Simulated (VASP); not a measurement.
Write the native input for VASP 6.6.1 that does the following.

```
Task                   : electric field gradients
Functional             : PBE
Potentials or basis    : VASP PAW PBE potentials, release 64 (C, B, P)
Cutoff                 : 520 eV
k mesh                 : 3 × 3 × 3
Occupations            : fermi-dirac, width 0.01 eV
Spin                   : collinear spin
Dipole correction      : no
Further INCAR settings : LREAL = Auto; ALGO = Normal; EDIFF = 1e-08; NBANDS = 146
```

The structure of B26P27C (a cell with a defect) lies in POSCAR:

```
B26P27C
1.0
    0.0000000000      6.8070000000      6.8070000000
    6.8070000000      0.0000000000      6.8070000000
    6.8070000000      6.8070000000      0.0000000000
C B P
1 26 27
Direct
    0.0000000000      0.0000000000      0.0000000000
    0.0000000000      0.0000000000      0.3333333333
    0.0000000000      0.0000000000      0.6666666667
    0.0000000000      0.3333333333      0.0000000000
    0.0000000000      0.3333333333      0.3333333333
    0.0000000000      0.3333333333      0.6666666667
    0.0000000000      0.6666666667      0.0000000000
    0.0000000000      0.6666666667      0.3333333333
    0.0000000000      0.6666666667      0.6666666667
    0.3333333333      0.0000000000      0.0000000000
    0.3333333333      0.0000000000      0.3333333333
    0.3333333333      0.0000000000      0.6666666667
    0.3333333333      0.3333333333      0.0000000000
    0.3333333333      0.3333333333      0.3333333333
    0.3333333333      0.3333333333      0.6666666667
    0.3333333333      0.6666666667      0.0000000000
    0.3333333333      0.6666666667      0.3333333333
    0.3333333333      0.6666666667      0.6666666667
    0.6666666667      0.0000000000      0.0000000000
    0.6666666667      0.0000000000      0.3333333333
    0.6666666667      0.0000000000      0.6666666667
    0.6666666667      0.3333333333      0.0000000000
    0.6666666667      0.3333333333      0.3333333333
    0.6666666667      0.3333333333      0.6666666667
    0.6666666667      0.6666666667      0.0000000000
    0.6666666667      0.6666666667      0.3333333333
    0.6666666667      0.6666666667      0.6666666667
    0.0833333333      0.0833333333      0.0833333333
    0.0833333333      0.0833333333      0.4166666667
    0.0833333333      0.0833333333      0.7500000000
    0.0833333333      0.4166666667      0.0833333333
    0.0833333333      0.4166666667      0.4166666667
    0.0833333333      0.4166666667      0.7500000000
    0.0833333333      0.7500000000      0.0833333333
    0.0833333333      0.7500000000      0.4166666667
    0.0833333333      0.7500000000      0.7500000000
    0.4166666667      0.0833333333      0.0833333333
    0.4166666667      0.0833333333      0.4166666667
    0.4166666667      0.0833333333      0.7500000000
    0.4166666667      0.4166666667      0.0833333333
    0.4166666667      0.4166666667      0.4166666667
    0.4166666667      0.4166666667      0.7500000000
    0.4166666667      0.7500000000      0.0833333333
    0.4166666667      0.7500000000      0.4166666667
    0.4166666667      0.7500000000      0.7500000000
    0.7500000000      0.0833333333      0.0833333333
    0.7500000000      0.0833333333      0.4166666667
    0.7500000000      0.0833333333      0.7500000000
    0.7500000000      0.4166666667      0.0833333333
    0.7500000000      0.4166666667      0.4166666667
    0.7500000000      0.4166666667      0.7500000000
    0.7500000000      0.7500000000      0.0833333333
    0.7500000000      0.7500000000      0.4166666667
    0.7500000000      0.7500000000      0.7500000000
```

These files were run (other wordings do the same):

INCAR

```
PREC = Accurate
ENCUT = 520
EDIFF = 1E-8
ISMEAR = -1
SIGMA = 0.01
LREAL = Auto
LASPH = T
NELM = 150
ALGO = Normal
ISIF = 2
LWAVE = F
LCHARG = F
ISPIN = 2
MAGMOM = 1 0 0 0 0 0 0 0 0 0 0 0 0 0 0 0 0 0 0 0 0 0 0 0 0 0 0 0 0 0 0 0 0 0 0 0 0 0 0 0 0 0 0 0 0 0 0 0 0 0 0 0 0 0
LORBIT = 11
GGA = PE
LEFG = T
NBANDS = 146
LUSENCCL = F
```

KPOINTS

```
Automatic mesh
0
Gamma
  3 3 3
```

Potentials or basis: VASP PAW PBE potentials, release 64 (C, B, P).

Command:

```sh
$ cat potpaw_PBE.64/C/POTCAR potpaw_PBE.64/B/POTCAR potpaw_PBE.64/P/POTCAR > POTCAR
$ mpirun -np 1 vasp_std > vasp.out
```

It gave:

```json
{
 "Pressure": "-0.2 GPa",
 "Largest force": "0.328 eV/Å",
 "Net moment": "0.14 μB per cell",
 "Largest electric field gradient by atom": "C +0.0; B +1.8, -0.2, -0.5, -0.1 (each value once); P +75.1, +7.6, -2.7, +0.4, +0.0 (each value once) V/Å²",
 "Valence electrons inside the program's atomic spheres": "C 2.33; B 1.94; P 2.51, 2.56, 2.57 (each value once)"
}
```

Caveat: without QUAD_EFG the Cq values of the log hold for a quadrupole moment of 1 mb, not for the nuclei.

Wall time 5.9 min on 1 × NVIDIA H100 80GB with 1 thread of Intel(R) Xeon(R) Platinum 8481C CPU @ 2.70GHz (Sapphire Rapids), with other jobs on the host, peak memory 1.9 GiB.
